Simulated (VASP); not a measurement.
# CsI (P1) in VASP: a series of runs

Runs on CsI. Level: PBE. Tasks: single point.

All numbers are computed with VASP 6.6.1; they aren't measurements. Logs are shortened: lines on timing, memory, paths and dates and some standing lists are left out, and cuts for length are marked.

## Step 1: The cell of the first run

The typed cell holds 16 atoms: a = 9.164 Å, b = 9.164 Å, c = 9.164 Å, α = 90.00°, β = 90.00°, γ = 90.00°.

## Step 2: Single point, PBE

The input, INCAR:

```
SYSTEM = CsI
PREC = Accurate ; ENCUT = 400
EDIFF = 1E-6 ; ISMEAR = -1
SIGMA = 0.0388 ; LREAL = .False.
LASPH = .True. ; NELM = 120
ALGO = Normal ; ISIF = 2
LWAVE = .False. ; LCHARG = .False.
GGA = PE ; NBANDS = 78
GGA_COMPAT = .False.
```

The input, KPOINTS:

```
Automatic mesh
0
Gamma
  1 1 1
  0 0 0
```

The input, POSCAR:

```
CsI
1.0
    0.0000000000      0.0000000000      9.1637437445
    9.1637437445      0.0000000000      0.0000000000
    0.0000000000      9.1637437445      0.0000000000
Cs I
8 8
Direct
   -0.0007045156      0.0132989315     -0.0104474768
    0.4972874763      0.0107948239      0.0083059939
    0.0018214171      0.0124692487      0.4939269502
    0.5084719881      0.0114799151      0.5091460576
    0.0130053833      0.4954657318     -0.0155366632
    0.5046400389      0.5024908082     -0.0069468333
   -0.0033512504      0.4891997338      0.5098452260
    0.5058053923      0.4898346271      0.4952005563
    0.2516406028      0.2426089229      0.2665022144
    0.7491602986      0.2387849400      0.2597634838
    0.2464383622      0.2601165055      0.7610591473
    0.7397713412      0.2441088558      0.7402056615
    0.2464359614      0.7391001090      0.2419873429
    0.7479698463      0.7544941448      0.2495403695
    0.2535234577      0.7491133746      0.7515703398
    0.7368086874      0.7454554809      0.7466579371
```

Potentials or basis: VASP PAW PBE potentials, release 64 (Cs_sv, I).

Launch:

```bash
$ cat potpaw_PBE.64/Cs_sv/POTCAR potpaw_PBE.64/I/POTCAR > POTCAR
$ mpirun -np 1 vasp_gam > vasp.out
```

OUTCAR:

```text
SYSTEM = CsI
   PREC = Accurate
   ENCUT = 400
   EDIFF = 1E-6
   ISMEAR = -1
   LREAL = .False.
   LASPH = .True.
   NELM = 120
   ISIF = 2
   GGA = PE

 ion  position               nearest neighbor table
   1  0.999  0.013  0.990-
   2  0.497  0.011  0.008-
   3  0.002  0.012  0.494-
   4  0.508  0.011  0.509-
   5  0.013  0.495  0.984-
   6  0.505  0.502  0.993-
   7  0.997  0.489  0.510-
   8  0.506  0.490  0.495-
   9  0.252  0.243  0.267-
  10  0.749  0.239  0.260-
  11  0.246  0.260  0.761-
  12  0.740  0.244  0.740-
  13  0.246  0.739  0.242-
  14  0.748  0.754  0.250-
  15  0.254  0.749  0.752-
  16  0.737  0.745  0.747-

  LATTYP: Found a simple cubic cell.
 ALAT       =     9.1637437445

  Lattice vectors:

 A1 = (   0.0000000000,   0.0000000000,   9.1637437445)
 A2 = (   9.1637437445,   0.0000000000,   0.0000000000)
 A3 = (   0.0000000000,   9.1637437445,   0.0000000000)

Analysis of symmetry for initial positions (statically):
=====================================================================
 Subroutine PRICEL returns:
 Original cell was already a primitive cell.

 Routine SETGRP: Setting up the symmetry group for a
 simple cubic supercell.

 Subroutine GETGRP returns: Found  1 space group operations
 (whereof  1 operations were pure point group operations)
 out of a pool of 48 trial point group operations.

The static configuration has the point symmetry C_1 .

Analysis of symmetry for dynamics (positions and initial velocities):
=====================================================================
 Subroutine PRICEL returns:
 Original cell was already a primitive cell.

 Routine SETGRP: Setting up the symmetry group for a
 simple cubic supercell.

 Subroutine GETGRP returns: Found  1 space group operations
 (whereof  1 operations were pure point group operations)
 out of a pool of 48 trial point group operations.

The dynamic configuration has the point symmetry C_1 .

 Subroutine INISYM returns: Found  1 space group operations
 (whereof  1 operations are pure point group operations),
 and found     1 'primitive' translations

----------------------------------------------------------------------------------------

                                     Primitive cell

  volume of cell :     769.5180

  direct lattice vectors                    reciprocal lattice vectors
     0.000000000  0.000000000  9.163743744     0.000000000  0.000000000  0.109125705
     9.163743744  0.000000000  0.000000000     0.109125705  0.000000000  0.000000000
     0.000000000  9.163743744  0.000000000     0.000000000  0.109125705  0.000000000

  length of vectors
     9.163743744  9.163743744  9.163743744     0.109125705  0.109125705  0.109125705

  position of ions in fractional coordinates (direct lattice)
     0.999295484  0.013298932  0.989552523
     0.497287476  0.010794824  0.008305994
     0.001821417  0.012469249  0.493926950
     0.508471988  0.011479915  0.509146058
     0.013005383  0.495465732  0.984463337
     0.504640039  0.502490808  0.993053167
     0.996648750  0.489199734  0.509845226
     0.505805392  0.489834627  0.495200556
     0.251640603  0.242608923  0.266502214
     0.749160299  0.238784940  0.259763484
     0.246438362  0.260116506  0.761059147
     0.739771341  0.244108856  0.740205661
     0.246435961  0.739100109  0.241987343
     0.747969846  0.754494145  0.249540369
     0.253523458  0.749113375  0.751570340
     0.736808687  0.745455481  0.746657937

  ion indices of the primitive-cell ions
   primitive index   ion index
                 1           1
                 2           2
                 3           3
                 4           4
                 5           5
                 6           6
                 7           7
                 8           8
                 9           9
                10          10
                11          11
                12          12
                13          13
                14          14
                15          15
                16          16

----------------------------------------------------------------------------------------

 KPOINTS: Automatic mesh

Automatic generation of k-mesh.
 Grid dimensions read from file:
 generate k-points for:    1    1    1

 Generating k-lattice:

  Cartesian coordinates                     Fractional coordinates (reciprocal lattice)
     0.000000000  0.000000000  0.109125705     1.000000000  0.000000000  0.000000000
     0.109125705  0.000000000  0.000000000     0.000000000  1.000000000  0.000000000
     0.000000000  0.109125705  0.000000000     0.000000000  0.000000000  1.000000000

  Length of vectors
     0.109125705  0.109125705  0.109125705

  Shift w.r.t. Gamma in fractional coordinates (k-lattice)
     0.000000000  0.000000000  0.000000000

 Subroutine IBZKPT returns following result:
 ===========================================

 Found      1 irreducible k-points:

 Following reciprocal coordinates:
[... 69 lines left out ...]

 val. band max:        0.9849747608   @ k =   0.0000   0.0000   0.0000
 cond. band min:       4.6405807041   @ k =   0.0000   0.0000   0.0000
 fundamental gap:      3.6556059433
 Fermi energy:         1.9494410165

 k-point     1 :       0.0000    0.0000    0.0000
  band No.  band energies     occupation
      1     -19.7445      2.00000
      2     -19.7101      2.00000
      3     -19.6875      2.00000
      4     -19.6573      2.00000
      5     -19.6495      2.00000
      6     -19.6313      2.00000
      7     -19.5954      2.00000
      8     -19.5550      2.00000
      9      -9.9790      2.00000
     10      -9.9064      2.00000
     11      -9.8333      2.00000
     12      -9.6830      2.00000
     13      -9.6444      2.00000
     14      -9.5272      2.00000
     15      -9.4676      2.00000
     16      -9.3461      2.00000
     17      -6.7708      2.00000
     18      -6.7662      2.00000
     19      -6.7582      2.00000
     20      -6.7555      2.00000
     21      -6.7520      2.00000
     22      -6.7325      2.00000
     23      -6.6365      2.00000
     24      -6.6319      2.00000
     25      -6.6253      2.00000
     26      -6.5153      2.00000
     27      -6.5096      2.00000
     28      -6.5070      2.00000
     29      -6.4117      2.00000
     30      -6.4006      2.00000
     31      -6.3912      2.00000
     32      -6.3489      2.00000
     33      -6.3435      2.00000
     34      -6.3364      2.00000
     35      -6.3232      2.00000
     36      -6.3175      2.00000
     37      -6.3092      2.00000
     38      -6.2677      2.00000
     39      -6.2629      2.00000
     40      -6.2402      2.00000
     41      -0.7272      2.00000
     42      -0.7239      2.00000
     43      -0.7084      2.00000
     44      -0.4840      2.00000
     45      -0.4795      2.00000
     46      -0.4621      2.00000
     47      -0.0229      2.00000
     48      -0.0094      2.00000
     49      -0.0004      2.00000
     50       0.0132      2.00000
     51       0.0352      2.00000
     52       0.0654      2.00000
     53       0.4379      2.00000
     54       0.5180      2.00000
     55       0.5251      2.00000
     56       0.5677      2.00000
     57       0.5955      2.00000
     58       0.6116      2.00000
     59       0.8000      2.00000
     60       0.8381      2.00000
     61       0.8615      2.00000
     62       0.8908      2.00000
     63       0.9532      2.00000
     64       0.9850      2.00000
     65       4.6406      0.00000
     66       4.9652      0.00000
     67       4.9933      0.00000
     68       5.0228      0.00000
     69       5.0306      0.00000
     70       5.0392      0.00000
     71       5.6750      0.00000
     72       5.6883      0.00000
     73       5.7213      0.00000
     74       5.9330      0.00000
     75       5.9479      0.00000
     76       5.9524      0.00000
 [bands above 76 left out]

------------------------ aborting loop because EDIFF is reached ----------------------------------------

  FORCE on cell =-STRESS in cart. coord.  units (eV):
  Direction    XX          YY          ZZ          XY          YZ          ZX
  --------------------------------------------------------------------------------------
  -------------------------------------------------------------------------------------
  Total        7.8393963      7.9470956      7.9156955      0.0385021     -0.0641781      0.1083088
  in kB       16.3220384     16.5462739     16.4808973      0.0801633     -0.1336222      0.2255047
  external PRESSURE =      16.4497365 kB  Pullay stress =       0.0000000 kB

 VOLUME and BASIS-vectors are now :
 -----------------------------------------------------------------------------
  energy-cutoff  :      400.00
  volume of cell :      769.52
      direct lattice vectors                 reciprocal lattice vectors
     0.000000000  0.000000000  9.163743744     0.000000000  0.000000000  0.109125705
     9.163743744  0.000000000  0.000000000     0.109125705  0.000000000  0.000000000
     0.000000000  9.163743744  0.000000000     0.000000000  0.109125705  0.000000000

 POSITION                                       TOTAL-FORCE (eV/Angst)
 -----------------------------------------------------------------------------------
      0.12187      9.06801      9.15729        -0.195978      0.080671     -0.016382
      0.09892      0.07611      4.55702        -0.150310      0.012829     -0.007701
      0.11426      4.52622      0.01669        -0.259065      0.033570      0.033597
      0.10520      4.66568      4.65951        -0.262886     -0.083717     -0.135286
      4.54032      9.02137      0.11918         0.189973      0.223891     -0.155497
      4.60470      9.10008      4.62439         0.072836      0.102555      0.026536
      4.48290      4.67209      9.13303         0.211517     -0.142868      0.026738
      4.48872      4.53789      4.63507         0.210917     -0.048661     -0.073751
      2.22321      2.44216      2.30597         0.033563     -0.095386     -0.020123
      2.18816      2.38041      6.86511         0.143437     -0.179959      0.062581
      2.38364      6.97415      2.25830        -0.104640     -0.058669      0.061685
      2.23695      6.78306      6.77908         0.046838      0.175828      0.118849
      6.77292      2.21751      2.25828         0.001359      0.008912     -0.035150
      6.91399      2.28672      6.85420        -0.028660     -0.009802      0.038785
      6.86468      6.88720      2.32322         0.089554     -0.066228     -0.062122
      6.83116      6.84218      6.75193         0.001545      0.047034      0.137241
 -----------------------------------------------------------------------------------
    total drift:                               -0.000096     -0.001397      0.000835

  FREE ENERGIE OF THE ION-ELECTRON SYSTEM (eV)
  ---------------------------------------------------
  free  energy   TOTEN  =       -41.5887331122 eV

  energy  without entropy=      -41.5887331121  energy(sigma->0) =      -41.58873311
```

Wall time 1.7 min (1 thread of Intel Xeon 8259CL, shared host); peak memory 0.46 GiB.

What came out:

```
Free energy   : -41.5887 eV
Pressure      : 1.6 GPa
Largest force : 0.332 eV/Å
```

Forces on the atoms (eV/Å):
```
Cs  -0.196  0.081 -0.016
Cs  -0.150  0.013 -0.008
Cs  -0.259  0.034  0.034
Cs  -0.263 -0.084 -0.135
Cs   0.190  0.224 -0.155
Cs   0.073  0.103  0.027
Cs   0.212 -0.143  0.027
Cs   0.211 -0.049 -0.074
I    0.034 -0.095 -0.020
I    0.143 -0.180  0.063
I   -0.105 -0.059  0.062
I    0.047  0.176  0.119
I    0.001  0.009 -0.035
I   -0.029 -0.010  0.039
I    0.090 -0.066 -0.062
I    0.002  0.047  0.137
```

Caveat: the k points lie up to 0.69 Å⁻¹ apart; the atoms stand as in a frame of molecular dynamics; spin-orbit coupling is left out, which moves the levels of the heavy elements.

## Step 3: Single point, PBE

The input, INCAR:

```
SYSTEM = CsI
PREC = Accurate
ENCUT = 400
EDIFF = 1E-6
ISMEAR = -1
SIGMA = 0.0388
LREAL = .FALSE.
LASPH = .TRUE.
NELM = 120
ALGO = Normal
ISIF = 2
LWAVE = .FALSE.
LCHARG = .TRUE.
GGA = PE
LELF = .TRUE.
LVHAR = .TRUE.
NBANDS = 78
GGA_COMPAT = .FALSE.
```

The input, KPOINTS:

```
regular mesh
0
G
  1 1 1
  0 0 0
```

The input, POSCAR:

```
CsI
1.0
    0.0000000000      0.0000000000      9.1637437445
    9.1637437445      0.0000000000      0.0000000000
    0.0000000000      9.1637437445      0.0000000000
Cs I
8 8
Direct
   -0.0017541957      0.0233589029     -0.0196663072
    0.4943714192      0.0191381388      0.0170113880
    0.0042113792      0.0204920615      0.4884219949
    0.5145832458      0.0183582174      0.5168987842
    0.0233214727      0.4944552277     -0.0272529445
    0.5098343134      0.5063402174     -0.0122085474
   -0.0063087753      0.4819241047      0.5173504555
    0.5104159534      0.4832311033      0.4894316259
    0.2530314099      0.2357365134      0.2815332982
    0.7494560293      0.2300389512      0.2663496567
    0.2442060868      0.2682894752      0.7710512425
    0.7317231021      0.2391318506      0.7336792895
    0.2421609619      0.7279473527      0.2339500165
    0.7465786027      0.7585741367      0.2488932541
    0.2559434294      0.7499107561      0.7519261987
    0.7259237257      0.7408364081      0.7440497236
```

Potentials or basis: VASP PAW PBE potentials, release 64 (Cs_sv, I).

Launch:

```bash
$ cat potpaw_PBE.64/Cs_sv/POTCAR potpaw_PBE.64/I/POTCAR > POTCAR
$ mpirun -np 1 vasp_gam > vasp.out
```

Wall time 1.9 min (1 thread of Intel Xeon 8259CL, shared host); peak memory 0.46 GiB.

It converged, with:

- Free energy: -41.1992 eV
- Pressure: 1.9 GPa
- Largest force: 0.759 eV/Å

Forces in eV/Å, atoms in the order of the input:
```
Cs  -0.340  0.153 -0.048
Cs  -0.252 -0.006 -0.013
Cs  -0.498  0.142  0.008
Cs  -0.534 -0.201 -0.318
Cs   0.434  0.473 -0.406
Cs   0.093  0.185  0.031
Cs   0.348 -0.246  0.042
Cs   0.365 -0.070 -0.129
I    0.102 -0.215  0.014
I    0.274 -0.328  0.095
I   -0.304 -0.241  0.265
I    0.174  0.412  0.306
I   -0.005  0.024 -0.044
I   -0.035 -0.002  0.043
I    0.168 -0.124 -0.108
I    0.011  0.045  0.261
```

Stress tensor (GPa, compression positive):
```
 1.90  0.05  0.08
 0.05  1.95 -0.05
 0.08 -0.05  1.95
```

Levels at points of the mesh, in eV from the Fermi level:
```tsv
k point	band 62	band 63	band 64	band 65	band 66	band 67
(0.00, 0.00, 0.00)	-1.16	-1.06	-1.01	2.53	2.86	2.94
```

Caveat: the k points lie up to 0.69 Å⁻¹ apart; the atoms stand as in a frame of molecular dynamics; spin-orbit coupling is left out, which moves the levels of the heavy elements.

## Step 4: Single point, PBE

The input, INCAR:

```
SYSTEM = CsI
PREC = Accurate
ENCUT = 400
EDIFF = 1E-6
ISMEAR = -1
SIGMA = 0.0388
LREAL = .False.
LASPH = .True.
NELM = 120
ALGO = Normal
ISIF = 2
LWAVE = .False.
LCHARG = .False.
GGA = PE
NBANDS = 78
GGA_COMPAT = .False.
```

The input, KPOINTS:

```
Automatic mesh
0
Gamma
  1 1 1
  0 0 0
```

The input, POSCAR:

```
CsI
1.0
    0.0000000000      0.0000000000      9.1637437445
    9.1637437445      0.0000000000      0.0000000000
    0.0000000000      9.1637437445      0.0000000000
Cs I
8 8
Direct
   -0.0038575937      0.0282658493     -0.0271946714
    0.4908186136      0.0237684516      0.0267548948
    0.0069552360      0.0200496658      0.4848871950
    0.5156241959      0.0161042260      0.5219192214
    0.0273544314      0.5014373086     -0.0317248068
    0.5162351908      0.5124359793     -0.0146317928
   -0.0088203034      0.4802675765      0.5211716012
    0.5132142639      0.4826609215      0.4815874519
    0.2549287786      0.2299860252      0.2942792897
    0.7516964891      0.2255848764      0.2673676904
    0.2467843998      0.2716582948      0.7777586540
    0.7286077815      0.2369231463      0.7343368810
    0.2365036671      0.7152570153      0.2254035095
    0.7458605555      0.7624761446      0.2480862695
    0.2564726891      0.7541944856      0.7498397153
    0.7189013774      0.7358567839      0.7419195898
```

Launch:

```bash
$ cat potpaw_PBE.64/Cs_sv/POTCAR potpaw_PBE.64/I/POTCAR > POTCAR
$ mpirun -np 1 vasp_gam > vasp.out
```

Run time: 1.9 min. Hardware: 1 thread of Intel Xeon 8259CL, shared host; peak memory 0.43 GiB.

The run converged. Its results:

```yaml
Free_energy: -41.0224 eV
Pressure: 2.1 GPa
Largest_force: 0.822 eV/Å
```

Forces in eV/Å, atoms in the order of the input:
```
Cs  -0.369  0.192 -0.058
Cs  -0.272 -0.069 -0.016
Cs  -0.603  0.249 -0.097
Cs  -0.549 -0.228 -0.324
Cs   0.411  0.457 -0.545
Cs   0.003  0.232 -0.029
Cs   0.342 -0.265  0.064
Cs   0.364 -0.032 -0.132
I    0.169 -0.310  0.064
I    0.336 -0.336  0.099
I   -0.328 -0.286  0.321
I    0.224  0.431  0.351
I    0.056  0.125  0.015
I   -0.044  0.007  0.040
I    0.202 -0.159 -0.131
I    0.058 -0.006  0.378
```

Stress tensor (GPa, compression positive):
```
 2.10  0.04  0.17
 0.04  2.12 -0.05
 0.17 -0.05  2.13
```

Levels at points of the mesh, in eV from the Fermi level:
```
           k point  band 61  band 62  band 63  band 64  band 65  band 66  band 67  band 68
(0.00, 0.00, 0.00)    -1.09    -1.08    -0.98    -0.95     2.63     2.99     3.07     3.11
```

Caveat: the k points lie up to 0.69 Å⁻¹ apart; the atoms stand as in a frame of molecular dynamics; spin-orbit coupling is left out, which moves the levels of the heavy elements.

## Step 5: The runs side by side

```csv
cell,pressure (GPa),largest force (eV/Å)
"as given, atomic positions A",1.6,0.33
"as given, atomic positions B",1.9,0.76
"as given, atomic positions C",2.1,0.82
```

Alike in all rows: task single point; level PBE; potentials or basis VASP PAW PBE potentials, release 64 (Cs_sv, I); no spin polarisation; k mesh 1 × 1 × 1; cutoff (eV) 400; smearing fermi-dirac 0.0388 eV.

Caveats: all runs use coarse meshes; the atoms stand as in a frame of molecular dynamics; spin-orbit coupling is left out, which moves the levels of the heavy elements.

Absolute energies hang on the potentials; compare differences alone.
